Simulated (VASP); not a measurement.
# ZrB2 (P6/mmm) in VASP: single point with PBE

Aim: the single point of ZrB2 with PBE.

Program: VASP 6.6.1. These are calculated values, not measurements. Logs are shortened: lines on timing, memory, paths and dates and some standing lists are left out, and cuts for length are marked.

## Step 1: The cell of the first run

It takes space group P6/mmm (No. 191, hexagonal). Conventional cell: a = 3.170 Å, b = 3.170 Å, c = 3.533 Å, α = 90.00°, β = 90.00°, γ = 120.00°. Within 3.6 Å of Zr (site symmetry 6/mmm) lie 12 B at 2.54 Å and 8 Zr at 3.17 to 3.53 Å. B (site symmetry -6m2) has 3 B at 1.83 Å within 2.4 Å.

## Step 2: Single point, PBE

Input file INCAR:

```
PREC     = Accurate       # precision mode
ENCUT    = 500            # plane-wave cutoff, eV
EDIFF    = 1E-6           # SCF threshold, eV
ISMEAR   = 0              # smearing method
SIGMA    = 0.15           # smearing width, eV
LREAL    = False          # projectors in reciprocal space
LASPH    = True           # aspherical terms in the spheres
NELM     = 120            # most SCF steps
ALGO     = Normal         # electronic algorithm
ISIF     = 2              # what is computed and relaxed
LWAVE    = False          # write WAVECAR
LCHARG   = False          # write CHGCAR
GGA      = PE             # functional
NBANDS   = 16             # bands
GGA_COMPAT= False
```

Input file KPOINTS:

```
regular mesh
0
Gamma
  14 14 11
```

Input file POSCAR:

```
ZrB2
1.0
    3.1700000000      0.0000000000      0.0000000000
   -1.5850000000      2.7453000000      0.0000000000
    0.0000000000      0.0000000000      3.5330000000
Zr B
1 2
Direct
    0.0000000000      0.0000000000      0.0000000000
    0.3333333333      0.6666666667      0.5000000000
    0.6666666667      0.3333333333      0.5000000000
```

Potentials or basis: VASP PAW PBE potentials, release 64 (Zr_sv, B).

Launch:

```sh
> cat potpaw_PBE.64/Zr_sv/POTCAR potpaw_PBE.64/B/POTCAR > POTCAR
> mpirun -np 1 vasp_std > vasp.out
```

OUTCAR:

```text
PREC = Accurate
   ENCUT = 500
   EDIFF = 1E-6
   ISMEAR = 0
   LREAL = False
   LASPH = True
   NELM = 120
   ISIF = 2
   GGA = PE

 ion  position               nearest neighbor table
   1  0.000  0.000  0.000-   2 2.54   2 2.54   3 2.54   3 2.54   2 2.54   3 2.54   2 2.54   3 2.54
                             3 2.54   3 2.54   2 2.54   2 2.54
   2  0.333  0.667  0.500-   3 1.83   3 1.83   3 1.83   1 2.54   1 2.54   1 2.54   1 2.54   1 2.54
                             1 2.54
   3  0.667  0.333  0.500-   2 1.83   2 1.83   2 1.83   1 2.54   1 2.54   1 2.54   1 2.54   1 2.54
                             1 2.54

  LATTYP: Found a hexagonal cell.
 ALAT       =     3.1700000000
 C/A-ratio  =     1.1145110410

  Lattice vectors:

 A1 = (   3.1700000000,   0.0000000000,   0.0000000000)
 A2 = (  -1.5850000000,   2.7453000000,   0.0000000000)
 A3 = (   0.0000000000,   0.0000000000,   3.5330000000)

Analysis of symmetry for initial positions (statically):
=====================================================================
 Subroutine PRICEL returns:
 Original cell was already a primitive cell.

 Routine SETGRP: Setting up the symmetry group for a
 hexagonal supercell.

 Subroutine GETGRP returns: Found 24 space group operations
 (whereof 24 operations were pure point group operations)
 out of a pool of 24 trial point group operations.

The static configuration has the point symmetry D_6h.

Analysis of symmetry for dynamics (positions and initial velocities):
=====================================================================
 Subroutine PRICEL returns:
 Original cell was already a primitive cell.

 Routine SETGRP: Setting up the symmetry group for a
 hexagonal supercell.

 Subroutine GETGRP returns: Found 24 space group operations
 (whereof 24 operations were pure point group operations)
 out of a pool of 24 trial point group operations.

The dynamic configuration has the point symmetry D_6h.

 Subroutine INISYM returns: Found 24 space group operations
 (whereof 24 operations are pure point group operations),
 and found     1 'primitive' translations

----------------------------------------------------------------------------------------

                                     Primitive cell

  volume of cell :      30.7463

  direct lattice vectors                    reciprocal lattice vectors
     3.170000000  0.000000000  0.000000000     0.315457413  0.182129458  0.000000000
    -1.585000000  2.745300000  0.000000000     0.000000000  0.364258915  0.000000000
     0.000000000  0.000000000  3.533000000     0.000000000  0.000000000  0.283045570

  length of vectors
     3.170000000  3.169999541  3.533000000     0.364258862  0.364258915  0.283045570

  position of ions in fractional coordinates (direct lattice)
     0.000000000  0.000000000  0.000000000
     0.333333333  0.666666667  0.500000000
     0.666666667  0.333333333  0.500000000

  ion indices of the primitive-cell ions
   primitive index   ion index
                 1           1
                 2           2
                 3           3

----------------------------------------------------------------------------------------

 KPOINTS: regular mesh

Automatic generation of k-mesh.
 Grid dimensions read from file:
 generate k-points for:   14   14   11

 Generating k-lattice:

  Cartesian coordinates                     Fractional coordinates (reciprocal lattice)
     0.022532672  0.013009247  0.000000000     0.071428571  0.000000000  0.000000000
     0.000000000  0.026018494  0.000000000     0.000000000  0.071428571  0.000000000
     0.000000000  0.000000000  0.025731415     0.000000000  0.000000000  0.090909091

  Length of vectors
     0.026018490  0.026018494  0.025731415

  Shift w.r.t. Gamma in fractional coordinates (k-lattice)
     0.000000000  0.000000000  0.000000000

 Subroutine IBZKPT returns following result:
 ===========================================

 Found    144 irreducible k-points:

 Following reciprocal coordinates:
            Coordinates               Weight
  0.000000  0.000000  0.000000      1.000000
  0.071429  0.000000  0.000000      6.000000
  0.142857  0.000000  0.000000      6.000000
  0.214286  0.000000  0.000000      6.000000
  0.285714  0.000000  0.000000      6.000000
  0.357143  0.000000  0.000000      6.000000
[... 16 lines left out ...]
  0.285714  0.285714  0.000000      6.000000
  0.357143  0.285714  0.000000      6.000000
 [... further k-points ...]
   k-points           NKPTS =    144   k-points in BZ     NKDIM =    144   number of bands    NBANDS=     16
   number of dos      NEDOS =    301   number of ions     NIONS =      3
   total plane-waves  NPLWV =  16128
   dimension x,y,z NGX =    24 NGY =   24 NGZ =   28
   dimension x,y,z NGXF=    48 NGYF=   48 NGZF=   56
   ions per type =               1   2
   NGX,Y,Z   is equivalent  to a cutoff of  12.59, 12.59, 13.18 a.u.
   NGXF,Y,Z  is equivalent  to a cutoff of  25.17, 25.17, 26.35 a.u.
 SYSTEM =  unknown system
   PREC   = accura    normal or accurate (medium, high low for compatibility)
   ISTART =      0    job   : 0-new  1-cont  2-samecut
   ICHARG =      2    charge: 1-file 2-atom 10-const
   ISPIN  =      1    spin polarized calculation?
   LNONCOLLINEAR =      F non collinear calculations
   LSORBIT =      F    spin-orbit coupling
   LASPH  =      T    aspherical Exc in radial PAW
   ENCUT  =  500.0 eV  36.75 Ry    6.06 a.u.   5.78  5.78  6.44*2*pi/ulx,y,z
   NELM   =    120;   NELMIN=  2; NELMDL= -5     # of ELM steps
   EDIFF  = 0.1E-05   stopping-criterion for ELM
   LREAL  =      F    real-space projection
   EDIFFG = 0.1E-04   stopping-criterion for IOM
   NSW    =      0    number of steps for IOM
   IBRION =     -1    ionic relax: 0-MD 1-quasi-New 2-CG
   NFREE  =      0    steps in history (QN), initial steepest desc. (CG)
   ISIF   =      2    stress and relaxation
   ISYM   =      2    0-nonsym 1-usesym 2-fastsym
   POTIM  = 0.5000    time-step for ionic-motion
   TEBEG  =    0.0;   TEEND  =   0.0 temperature during run
   PSTRESS=    0.0 pullay stress
   NELECT =      18.0000    total number of electrons
   NUPDOWN=      -1.0000    fix difference up-down
   EMIN   =  10.00;   EMAX   =-10.00  energy-range for DOS
   EFERMI =   0.00;   METHOD = LEGACY
   ISMEAR =     0;   SIGMA  =   0.15  broadening in eV -4-tet -1-fermi 0-gaus
   EFERMI_NEDOS =   21; number of points for ismear=-14 and -15
   IALGO  =     38    algorithm
   IMIX   =      4    mixing-type and parameters
     AMIX     =   0.40;   BMIX     =  1.00
     AMIX_MAG =   1.60;   BMIX_MAG =  1.00
  volume/ion in A,a.u.               =      10.25        69.16
  Fermi-wavevector in a.u.,A,eV,Ry     =   1.369519  2.588016 25.518850  1.875583
  Thomas-Fermi vector in A             =   2.495387
   LORBIT       =      0    0 simple, 1 ext, 2 COOP (PROOUT), +10 PAW based schemes
   GGA     = PE    functional components
   LHFCALC =     F    Hartree Fock is set to
   AEXX    =    0.0000 exact exchange contribution
   IVDW    =     0    specifies the selected vdW correction
   LEPSILON=     F    determine dielectric tensor
   LRPA    =     F    only Hartree local field effects (RPA)
 non-spin polarized calculation
 Gauss-broadening in eV      SIGMA  =   0.15
  energy-cutoff  :      500.00
  volume of cell :       30.75
 maximum number of plane-waves:       792
 NGX is ok and might be reduce to    24

 number of electron      18.0000000 magnetization

 Free energy of the ion-electron system (eV)
  ---------------------------------------------------
  ext. energy  EPLUGINS =         0.00000000
  ---------------------------------------------------
  free energy    TOTEN  =       -24.97840266 eV

  energy without entropy =      -24.97501234  energy(sigma->0) =      -24.97670750

 E-fermi :  10.5387     XC(G=0): -12.4434

 val. band max:       10.5353289432   @ k =   0.0714   0.0000   0.2727
 cond. band min:      10.5628725602   @ k =   0.0714   0.0714   0.3636
 fundamental gap:      0.0275436170
 Fermi energy:        10.5387189904

 k-point     1 :       0.0000    0.0000    0.0000
  band No.  band energies     occupation
      1     -38.1052      2.00000
      2     -16.2930      2.00000
      3     -15.7381      2.00000
      4     -15.7381      2.00000
      5      -2.2047      2.00000
      6       7.8954      2.00000
[... 8 lines left out ...]
     15      15.6691      0.00000
     16      15.6691      0.00000

 k-point     2 :       0.0714    0.0000    0.0000
  band No.  band energies     occupation
      1     -38.0995      2.00000
      2     -16.2845      2.00000
      3     -15.7880      2.00000
      4     -15.7489      2.00000
      5      -2.1023      2.00000
      6       7.5898      2.00000
[... 8 lines left out ...]
     15      16.1197      0.00000
     16      16.3847      0.00000

 k-point     3 :       0.1429    0.0000    0.0000
  band No.  band energies     occupation
      1     -38.0836      2.00000
      2     -16.2607      2.00000
      3     -15.9257      2.00000
      4     -15.7790      2.00000
      5      -1.8038      2.00000
      6       6.8301      2.00000
[... 8 lines left out ...]
     15      16.9543      0.00000
     16      17.4083      0.00000

 k-point     4 :       0.2143    0.0000    0.0000
  band No.  band energies     occupation
      1     -38.0604      2.00000
      2     -16.2261      2.00000
      3     -16.1192      2.00000
      4     -15.8222      2.00000
      5      -1.3319      2.00000
      6       5.8629      2.00000
[... 8 lines left out ...]
     15      17.3598      0.00000
     16      18.4559      0.00000

 k-point     5 :       0.2857    0.0000    0.0000
  band No.  band energies     occupation
      1     -38.0345      2.00000
      2     -16.3269      2.00000
      3     -16.1873      2.00000
      4     -15.8696      2.00000
      5      -0.7146      2.00000
      6       4.8307      2.00000
[... 8 lines left out ...]
     15      18.0935      0.00000
     16      20.1168      0.00000

 k-point     6 :       0.3571    0.0000    0.0000
  band No.  band energies     occupation
      1     -38.0110      2.00000
      2     -16.5083      2.00000
      3     -16.1521      2.00000
      4     -15.9119      2.00000
      5       0.0207      2.00000
      6       3.7951      2.00000
[... 8 lines left out ...]
     15      19.1402      0.00000
     16      20.1944      0.00000
[... 267 lines left out ...]
 k-point    21 :       0.2857    0.2143    0.0000
  band No.  band energies     occupation
      1     -37.9889      2.00000
      2     -16.5142      2.00000
      3     -16.1286      2.00000
      4     -16.1191      2.00000
      5       0.9834      2.00000
      6       3.5764      2.00000
[... 8 lines left out ...]
     15      18.8970      0.00000
     16      20.4955      0.00000

 k-point    22 :       0.3571    0.2143    0.0000
  band No.  band energies     occupation
      1     -37.9800      2.00000
      2     -16.5454      2.00000
      3     -16.1826      2.00000
      4     -16.1058      2.00000
      5       1.8408      2.00000
      6       2.7359      2.00000
[... 8 lines left out ...]
     15      19.8854      0.00000
     16      20.4835      0.00000

 k-point    23 :       0.2857    0.2857    0.0000
  band No.  band energies     occupation
      1     -37.9787      2.00000
      2     -16.4929      2.00000
      3     -16.2507      2.00000
      4     -16.1039      2.00000
      5       1.7861      2.00000
      6       3.2394      2.00000
[... 8 lines left out ...]
     15      20.6251      0.00000
     16      21.2780      0.00000

 k-point    24 :       0.3571    0.2857    0.0000
  band No.  band energies     occupation
      1     -37.9751      2.00000
      2     -16.4613      2.00000
      3     -16.3184      2.00000
      4     -16.0984      2.00000
      5       2.5471      2.00000
      6       2.6887      2.00000
[... 8 lines left out ...]
     15      21.3877      0.00000
     16      21.8184      0.00000

 [... further k-points ...]

------------------------ aborting loop because EDIFF is reached ----------------------------------------

  FORCE on cell =-STRESS in cart. coord.  units (eV):
  Direction    XX          YY          ZZ          XY          YZ          ZX
  --------------------------------------------------------------------------------------
  -------------------------------------------------------------------------------------
  Total        0.1395017      0.1395017      0.2637242     -0.0000000     -0.0000000      0.0000000
  in kB        7.2693808      7.2693780     13.7425669     -0.0000000     -0.0000000      0.0000000
  external PRESSURE =       9.4271085 kB  Pullay stress =       0.0000000 kB

 VOLUME and BASIS-vectors are now :
 -----------------------------------------------------------------------------
  energy-cutoff  :      500.00
  volume of cell :       30.75
      direct lattice vectors                 reciprocal lattice vectors
     3.170000000  0.000000000  0.000000000     0.315457413  0.182129458  0.000000000
    -1.585000000  2.745300000  0.000000000     0.000000000  0.364258915  0.000000000
     0.000000000  0.000000000  3.533000000     0.000000000  0.000000000  0.283045570

 POSITION                                       TOTAL-FORCE (eV/Angst)
 -----------------------------------------------------------------------------------
      0.00000      0.00000      0.00000        -0.000000      0.000000      0.000000
     -0.00000      1.83020      1.76650        -0.000000      0.000000      0.000000
      1.58500      0.91510      1.76650         0.000000     -0.000000      0.000000
 -----------------------------------------------------------------------------------
    total drift:                               -0.000000      0.000000      0.000000

  FREE ENERGIE OF THE ION-ELECTRON SYSTEM (eV)
  ---------------------------------------------------
  free  energy   TOTEN  =       -24.9784026642 eV

  energy  without entropy=      -24.9750123450  energy(sigma->0) =      -24.97670750
```

It took 46 s on 1 thread of Intel Xeon 8481C, shared host; peak memory 0.19 GiB.

What came out:

| Quantity | Value |
| --- | --- |
| Free energy | -24.9784 eV |
| Pressure | 0.9 GPa |
| Band gap on the k mesh | zero (bands 9 and 10 overlap by 0.81 eV) |

Levels at points of the mesh, in eV from the Fermi level:
| k point | band 5 | band 6 | band 7 | band 8 | band 9 | band 10 | band 11 | band 12 | band 13 | band 14 |
| --- | --- | --- | --- | --- | --- | --- | --- | --- | --- | --- |
| (0.00, 0.00, 0.00) | -12.74 | -2.64 | -2.64 | -2.60 | -2.36 | 3.39 | 3.39 | 4.16 | 4.16 | 4.85 |
| (0.50, 0.00, 0.00) | -8.98 | -8.53 | -3.91 | -3.07 | -2.69 | 2.22 | 2.29 | 4.91 | 4.98 | 6.51 |

The gap in the log of VASP goes by the Fermi energy; the results here count the filled bands.